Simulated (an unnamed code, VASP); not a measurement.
Two plane-wave programs on LiLu12

```
Lu Li
1.0
     7.02000    0.00000    0.00000
    -5.26500    9.11925    0.00000
     0.00000    0.00000    5.56335
Lu Li
12 1
Direct
  0.98336 0.98906 0.98228
  0.16353 0.22707 0.46682
  0.00300 0.34644 0.97060
  0.16996 0.56467 0.49160
  0.05215 0.69459 0.99365
  0.17633 0.89939 0.49016
  0.51808 0.00544 0.98644
  0.67050 0.23244 0.46916
  0.44962 0.27938 0.95735
  0.67027 0.56205 0.62131
  0.49131 0.68468 0.00501
  0.66270 0.88814 0.49382
  0.66354 0.52158 0.18743
```

Alike in both runs: functional PBE; k mesh 3 × 2 × 3; occupations fermi-dirac, width 0.05 eV; no spin polarisation.

The unnamed code relaxed the structure, and its values are those at the end. VASP's run is a single point on that final structure, the one shown.

```csv
,VASP,unnamed code
version,VASP 6.6.1,unnamed code
potentials or method,"VASP PAW PBE potentials, release 64 (Lu, Li_sv)","scalar-relativistic, plane waves, PAW"
plane-wave cutoff (eV),520,420
valence electrons in the cell,303,303
```

|  | VASP | unnamed code | unnamed code less VASP |
| --- | --- | --- | --- |
| rms of the force components (eV/Å) | 0.006 | 0.005 | -0.0010 |

The k mesh is coarse, so the values compare programs but aren't converged. Neither program's run includes spin-orbit coupling. Noted on VASP's run: the cutoff is under 1.25 times that of the potentials, so the pressure is a little rough.

How long it took:

|  | unnamed code | VASP |
| --- | --- | --- |
| wall time | 256 s | not given |
| run on | 4 threads | 4 cores (one MPI rank each) |
| processor | AMD EPYC 7R43 (Zen 3) | Intel Xeon Platinum 8259CL (Skylake/Cascade Lake) |
| launch command | `dft run input.yaml --threads 4 --pin off --max-ram 10240MiB --backend cpu --events-out ev --progress --plain --runs-dir out` | `mpirun -np 4 vasp_std > vasp.out` |

Each run was timed once on a host shared with other jobs, which can slow it. The unnamed code's time covers its whole relaxation, of 7 steps. The unnamed code was a development build. These times show the scale of the cost.
